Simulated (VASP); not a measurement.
A run of VASP 6.6.1 is set up as follows.

Contents of INCAR:

```
PREC = Accurate
ENCUT = 520
EDIFF = 1E-6
ISMEAR = -1
SIGMA = 0.1
LREAL = False
LASPH = True
NELM = 80
ALGO = Normal
ISIF = 2
LWAVE = False
LCHARG = True
GGA = PE
LELF = True
LVHAR = True
NBANDS = 17
```

Contents of KPOINTS:

```
regular mesh
0
Gamma
  17 17 16
```

File POSCAR:

```
Ni
1.0
   -3.0602152727      3.0605797371      1.2639438609
    3.0605797371     -3.0602152727      1.2639438609
    1.5933357371      1.5933357371     -1.2632763436
Ni
2
Direct
    0.0000238181      0.9999761819      0.0000000000
    0.7499761819      0.2500238181      0.5000000000
```

Potentials or basis: VASP PAW PBE potentials, release 64 (Ni).

Run with:

```console
$ cat potpaw_PBE.64/Ni/POTCAR > POTCAR
$ mpirun -np 1 vasp_std > vasp.out
```

Q: Estimate the pressure.

A: -16.4 GPa.

Q: Predict the band gap on the k mesh.

A: Zero (bands 10 and 11 overlap by 0.61 eV).

Stress tensor (GPa, compression positive):
```
-16.59  -0.16  -0.02
 -0.16 -16.59  -0.02
 -0.02  -0.02 -15.91
```

Caveat: the cell stands under tension; the run has no spin polarisation. Spin polarisation is off, so any magnetic state and its effect on volume and gap are missing.

Run time: the PBE single point behind this (2 atoms in its input) took 6.6 min on one MPI rank of Intel Xeon Platinum 8259CL (Skylake/Cascade Lake). The host was shared with other jobs.
